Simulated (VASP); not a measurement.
# AcSb (Pm-3m) in VASP: single point with PBEsol

Aim: the single point of AcSb with PBEsol.

Program: VASP 6.6.1. These are calculated values, not measurements. Logs are shortened: lines on timing, memory, paths and dates and some standing lists are left out, and cuts for length are marked.

### 1 The cell of the first run

The structure is cubic, space group Pm-3m (No. 221). The conventional cell has a = 4.032 Å, b = 4.032 Å, c = 4.032 Å, α = 90.00°, β = 90.00°, γ = 90.00°. Within 4.6 Å of Ac (site symmetry m-3m) lie 8 Sb at 3.49 Å and 6 Ac at 4.03 Å. Within 4.6 Å of Sb (site symmetry m-3m) lie 8 Ac at 3.49 Å and 6 Sb at 4.03 Å.

### 2 Single point, PBEsol

Input file POSCAR:

```
AcSb
1.0
    4.0317838388      0.0000000000      0.0000000000
    0.0000000000      4.0317838388      0.0000000000
    0.0000000000      0.0000000000      4.0317838388
Ac Sb
1 1
Direct
    0.0000000000      0.0000000000      0.0000000000
    0.5000000000      0.5000000000      0.5000000000
```

Input file INCAR.step1:

```
PREC = Accurate ; ENCUT = 520
EDIFF = 1E-6 ; ISMEAR = 0
SIGMA = 0.05 ; LREAL = False
LASPH = True ; NELM = 60
ALGO = Fast ; ISIF = 2
LWAVE = False ; LCHARG = True
LMAXMIX = 6 ; GGA = PS
NBANDS = 15
```

Input file KPOINTS.step1:

```
Automatic mesh
0
Gamma
  8 8 8
```

Input file INCAR.step2:

```
PREC = Accurate ; ENCUT = 520
EDIFF = 1E-6 ; ISMEAR = -5
SIGMA = 0.05 ; LREAL = False
LASPH = True ; NELM = 60
ALGO = Fast ; ISIF = 2
LWAVE = False ; LCHARG = False
LMAXMIX = 6 ; GGA = PS
LORBIT = 11 ; NBANDS = 15
NEDOS = 2001 ; ICHARG = 11
```

Input file KPOINTS.step2:

```
Automatic mesh
0
Gamma
  12 12 12
```

Potentials or basis: VASP PAW PBE potentials, release 64 (Ac, Sb).

Started as:

```console
$ cat potpaw_PBE.64/Ac/POTCAR potpaw_PBE.64/Sb/POTCAR > POTCAR
$ cp INCAR.step1 INCAR
$ cp KPOINTS.step1 KPOINTS
$ mpirun -np 1 vasp_std > vasp.out
$ cp INCAR.step2 INCAR
$ cp KPOINTS.step2 KPOINTS
$ mpirun -np 1 vasp_std > vasp.out
```

OUTCAR:

```text
PREC = Accurate
   ENCUT = 520
   EDIFF = 1E-6
   ISMEAR = -5
   LREAL = False
   LASPH = True
   NELM = 60
   ISIF = 2
   GGA = PS
   LORBIT = 11
   ICHARG = 11

 ion  position               nearest neighbor table
   1  0.000  0.000  0.000-   2 3.49   2 3.49   2 3.49   2 3.49   2 3.49   2 3.49   2 3.49   2 3.49

   2  0.500  0.500  0.500-   1 3.49   1 3.49   1 3.49   1 3.49   1 3.49   1 3.49   1 3.49   1 3.49

  LATTYP: Found a simple cubic cell.
 ALAT       =     4.0317838388

  Lattice vectors:

 A1 = (   4.0317838388,   0.0000000000,   0.0000000000)
 A2 = (   0.0000000000,   4.0317838388,   0.0000000000)
 A3 = (   0.0000000000,   0.0000000000,   4.0317838388)

Analysis of symmetry for initial positions (statically):
=====================================================================
 Subroutine PRICEL returns:
 Original cell was already a primitive cell.

 Routine SETGRP: Setting up the symmetry group for a
 simple cubic supercell.

 Subroutine GETGRP returns: Found 48 space group operations
 (whereof 48 operations were pure point group operations)
 out of a pool of 48 trial point group operations.

The static configuration has the point symmetry O_h .

Analysis of symmetry for dynamics (positions and initial velocities):
=====================================================================
 Subroutine PRICEL returns:
 Original cell was already a primitive cell.

 Routine SETGRP: Setting up the symmetry group for a
 simple cubic supercell.

 Subroutine GETGRP returns: Found 48 space group operations
 (whereof 48 operations were pure point group operations)
 out of a pool of 48 trial point group operations.

The dynamic configuration has the point symmetry O_h .

 Subroutine INISYM returns: Found 48 space group operations
 (whereof 48 operations are pure point group operations),
 and found     1 'primitive' translations

----------------------------------------------------------------------------------------

                                     Primitive cell

  volume of cell :      65.5378

  direct lattice vectors                    reciprocal lattice vectors
     4.031783839  0.000000000  0.000000000     0.248029170  0.000000000  0.000000000
     0.000000000  4.031783839  0.000000000     0.000000000  0.248029170  0.000000000
     0.000000000  0.000000000  4.031783839     0.000000000  0.000000000  0.248029170

  length of vectors
     4.031783839  4.031783839  4.031783839     0.248029170  0.248029170  0.248029170

  position of ions in fractional coordinates (direct lattice)
     0.000000000  0.000000000  0.000000000
     0.500000000  0.500000000  0.500000000

  ion indices of the primitive-cell ions
   primitive index   ion index
                 1           1
                 2           2

----------------------------------------------------------------------------------------

 KPOINTS: Automatic mesh

Automatic generation of k-mesh.
 Grid dimensions read from file:
 generate k-points for:   12   12   12

 Generating k-lattice:

  Cartesian coordinates                     Fractional coordinates (reciprocal lattice)
     0.020669098  0.000000000  0.000000000     0.083333333  0.000000000  0.000000000
     0.000000000  0.020669098  0.000000000     0.000000000  0.083333333  0.000000000
     0.000000000  0.000000000  0.020669098     0.000000000  0.000000000  0.083333333

  Length of vectors
     0.020669098  0.020669098  0.020669098

  Shift w.r.t. Gamma in fractional coordinates (k-lattice)
     0.000000000  0.000000000  0.000000000

 TETIRR: Found    854 inequivalent tetrahedra from    10368

 Subroutine IBZKPT returns following result:
 ===========================================

 Found     84 irreducible k-points:

 Following reciprocal coordinates:
            Coordinates               Weight
  0.000000  0.000000  0.000000      1.000000
  0.083333  0.000000  0.000000      6.000000
  0.166667  0.000000  0.000000      6.000000
  0.250000  0.000000  0.000000      6.000000
  0.333333  0.000000  0.000000      6.000000
  0.416667  0.000000  0.000000      6.000000
[... 16 lines left out ...]
  0.333333  0.333333  0.000000     12.000000
  0.416667  0.333333  0.000000     24.000000
 [... further k-points ...]
   k-points           NKPTS =     84   k-points in BZ     NKDIM =     84   number of bands    NBANDS=     15
   number of dos      NEDOS =   2001   number of ions     NIONS =      2
   total plane-waves  NPLWV =  27000
   dimension x,y,z NGX =    30 NGY =   30 NGZ =   30
   dimension x,y,z NGXF=    60 NGYF=   60 NGZF=   60
   ions per type =               1   1
   NGX,Y,Z   is equivalent  to a cutoff of  12.37, 12.37, 12.37 a.u.
   NGXF,Y,Z  is equivalent  to a cutoff of  24.74, 24.74, 24.74 a.u.
 SYSTEM =  unknown system
   PREC   = accura    normal or accurate (medium, high low for compatibility)
   ISTART =      0    job   : 0-new  1-cont  2-samecut
   ICHARG =     11    charge: 1-file 2-atom 10-const
   ISPIN  =      1    spin polarized calculation?
   LNONCOLLINEAR =      F non collinear calculations
   LSORBIT =      F    spin-orbit coupling
   LASPH  =      T    aspherical Exc in radial PAW
   ENCUT  =  520.0 eV  38.22 Ry    6.18 a.u.   7.50  7.50  7.50*2*pi/ulx,y,z
   NELM   =     60;   NELMIN=  2; NELMDL=  0     # of ELM steps
   EDIFF  = 0.1E-05   stopping-criterion for ELM
   LREAL  =      F    real-space projection
   EDIFFG = 0.1E-04   stopping-criterion for IOM
   NSW    =      0    number of steps for IOM
   IBRION =     -1    ionic relax: 0-MD 1-quasi-New 2-CG
   NFREE  =      0    steps in history (QN), initial steepest desc. (CG)
   ISIF   =      2    stress and relaxation
   ISYM   =      2    0-nonsym 1-usesym 2-fastsym
   POTIM  = 0.5000    time-step for ionic-motion
   TEBEG  =    0.0;   TEEND  =   0.0 temperature during run
   PSTRESS=    0.0 pullay stress
   NELECT =      16.0000    total number of electrons
   NUPDOWN=      -1.0000    fix difference up-down
   EMIN   =  10.00;   EMAX   =-10.00  energy-range for DOS
   EFERMI =   0.00;   METHOD = LEGACY
   ISMEAR =    -5;   SIGMA  =   0.05  broadening in eV -4-tet -1-fermi 0-gaus
   EFERMI_NEDOS =   21; number of points for ismear=-14 and -15
   IALGO  =     68    algorithm
   IMIX   =      4    mixing-type and parameters
     AMIX     =   0.40;   BMIX     =  1.00
     AMIX_MAG =   1.60;   BMIX_MAG =  1.00
  volume/ion in A,a.u.               =      32.77       221.14
  Fermi-wavevector in a.u.,A,eV,Ry     =   1.023177  1.933525 14.243829  1.046892
  Thomas-Fermi vector in A             =   2.156897
   LORBIT       =     11    0 simple, 1 ext, 2 COOP (PROOUT), +10 PAW based schemes
   GGA     = PS    functional components
   LHFCALC =     F    Hartree Fock is set to
   AEXX    =    0.0000 exact exchange contribution
   IVDW    =     0    specifies the selected vdW correction
   LEPSILON=     F    determine dielectric tensor
   LRPA    =     F    only Hartree local field effects (RPA)
 non-spin polarized calculation
 RMM-DIIS sequential band-by-band and
 Fermi weights with tetrahedron method with Bloechl corrections
  energy-cutoff  :      520.00
  volume of cell :       65.54
 maximum number of plane-waves:      1791
 NGX is ok and might be reduce to    30

 number of electron      16.0000001 magnetization

 Free energy of the ion-electron system (eV)
  ---------------------------------------------------
  ext. energy  EPLUGINS =         0.00000000
  ---------------------------------------------------
  free energy    TOTEN  =       -11.02876830 eV

  energy without entropy =      -11.02876830  energy(sigma->0) =      -11.02876830

 E-fermi :   7.4235     XC(G=0): -10.1641

 val. band max:        7.4741589179   @ k =   0.4167   0.3333   0.0000
 cond. band min:       7.4170072413   @ k =   0.1667   0.0833   0.0000
 fundamental gap:     -0.0571516766
 Fermi energy:         7.4235207269

 k-point     1 :       0.0000    0.0000    0.0000
  band No.  band energies     occupation
      1     -27.9626      2.00000
      2      -7.4801      2.00000
      3      -7.4801      2.00000
      4      -7.4801      2.00000
      5      -2.3298      2.00000
      6       6.7297      2.00000
      7       6.7297      2.00000
      8       7.7419      0.08755
      9       7.7419      0.00000
     10       7.7419      0.00000
     11      10.1838      0.00000
     12      11.7881      0.00000
     13      11.8058      0.00000
     14      11.8624      0.00000
     15      11.9600      0.00000

 k-point     2 :       0.0833    0.0000    0.0000
  band No.  band energies     occupation
      1     -27.9607      2.00000
      2      -7.5462      2.00000
      3      -7.4741      2.00000
      4      -7.4741      2.00000
      5      -2.2341      2.00000
      6       6.4840      2.00000
      7       6.7692      2.00000
      8       7.6598      0.32276
      9       7.6598     -0.00136
     10       7.6784      0.00000
     11      10.6611      0.00000
     12      11.5637      0.00000
     13      11.5643      0.00000
     14      11.8085      0.00000
     15      11.8394      0.00000
[... 365 lines left out ...]
      3      -7.9510      2.00000
      4      -7.3589      2.00000
      5      -1.0212      2.00000
      6       4.4635      2.00000
      7       5.7522      2.00000
      8       7.3616      1.97007
      9       8.0538      0.00000
     10       9.8957      0.00000
     11      10.0541      0.00000
     12      10.6198      0.00000
     13      11.2008      0.00000
     14      11.6415      0.00000
     15      12.5611      0.00000

 k-point    24 :       0.4167    0.3333    0.0000
  band No.  band energies     occupation
      1     -27.9146      2.00000
      2      -8.1121      2.00000
      3      -7.9447      2.00000
      4      -7.3458      2.00000
      5      -1.0084      2.00000
      6       4.5613      2.00000
      7       5.7047      2.00000
      8       7.4742      1.45225
      9       7.8339      0.00000
     10       9.8562      0.00000
     11      10.3737      0.00000
     12      10.7117      0.00000
     13      10.9421      0.00000
     14      11.3912      0.00000
     15      12.4532      0.00000

 [... further k-points ...]
[... 5 lines left out ...]
  --------------------------------------------------------------------------------------
  -------------------------------------------------------------------------------------
  Total        0.0744579      0.0744579      0.0744579     -0.0000000      0.0000000      0.0000000
  in kB        1.8202449      1.8202449      1.8202449     -0.0000000      0.0000000      0.0000000
  external PRESSURE =       1.8202449 kB  Pullay stress =       0.0000000 kB

 VOLUME and BASIS-vectors are now :
 -----------------------------------------------------------------------------
  energy-cutoff  :      520.00
  volume of cell :       65.54
      direct lattice vectors                 reciprocal lattice vectors
     4.031783839  0.000000000  0.000000000     0.248029170  0.000000000  0.000000000
     0.000000000  4.031783839  0.000000000     0.000000000  0.248029170  0.000000000
     0.000000000  0.000000000  4.031783839     0.000000000  0.000000000  0.248029170

 POSITION                                       TOTAL-FORCE (eV/Angst)
 -----------------------------------------------------------------------------------
      0.00000      0.00000      0.00000         0.000000      0.000000      0.000000
      2.01589      2.01589      2.01589         0.000000      0.000000      0.000000
 -----------------------------------------------------------------------------------
    total drift:                               -0.000000     -0.000000     -0.000000

  FREE ENERGIE OF THE ION-ELECTRON SYSTEM (eV)
  ---------------------------------------------------
  free  energy   TOTEN  =       -11.0287682964 eV

  energy  without entropy=      -11.0287682964  energy(sigma->0) =      -11.02876830

 total charge

# of ion       s       p       d       f       tot
--------------------------------------------------
    1        2.072   5.581   0.567   0.090   8.310
    2        1.132   1.367   0.016   0.000   2.515
--------------------------------------------------
tot          3.204   6.949   0.582   0.090  10.825
```

Wall time 4.4 min (1 thread of Intel Xeon Platinum 8175M at 2.50GHz (Skylake/Cascade Lake), shared host); peak memory 0.24 GiB.

Results:

- Valence electrons inside the program's atomic spheres: Ac 8.31; Sb 2.52

Levels at points of the mesh, in eV from the Fermi level:
| k point | band 6 | band 7 | band 8 | band 9 | band 10 | band 11 |
| --- | --- | --- | --- | --- | --- | --- |
| (0.00, 0.00, 0.00) | -0.69 | -0.69 | 0.32 | 0.32 | 0.32 | 2.76 |
| (0.50, 0.00, 0.00) | -4.43 | -0.76 | -0.76 | 0.13 | 2.65 | 4.03 |
| (0.50, 0.50, 0.00) | -1.87 | -1.87 | -0.58 | 0.67 | 2.16 | 2.16 |
| (0.50, 0.50, 0.50) | -3.61 | -3.61 | -3.61 | 4.08 | 4.08 | 4.08 |

Caveat: the PAW data sets were made with another functional, which shifts forces and pressure a little; spin-orbit coupling is left out, which moves the levels of the heavy elements.
